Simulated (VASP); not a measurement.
W2C2N, 5 atoms in the cell. The cell holds a slab with vacuum, 5 atoms: a = 2.906 Å, b = 2.907 Å, c = 19.255 Å, α = 90.00°, β = 90.00°, γ = 120.00°. 

* Program: VASP 6.6.1
* Task: single point
* Functional: PBE
* Potentials or basis: VASP PAW PBE potentials, release 64 (W_sv, C, N)
* Cutoff: 520 eV
* k mesh: 7 × 7 × 1
* Occupations: fermi-dirac, width 0.1 eV
* Spin: no spin polarisation
* Dipole correction: yes
* Further INCAR settings: ALGO = Normal; EDIFF = 1e-06; NBANDS = 28; NELMDL = -8

Potentials or basis: VASP PAW PBE potentials, release 64 (W_sv, C, N).

Launch:

```sh
$ cat potpaw_PBE.64/W_sv/POTCAR potpaw_PBE.64/C/POTCAR potpaw_PBE.64/N/POTCAR > POTCAR
$ mpirun -np 1 vasp_std > vasp.out
```

Hardware: 1 thread of Intel Xeon 8481C, with other jobs on the host.

How long does it take, and how much memory?

Wall time 63 s on 1 thread of Intel Xeon 8481C, on a shared host, peak memory 0.28 GiB. Counts: scf iterations 31, k points 8.
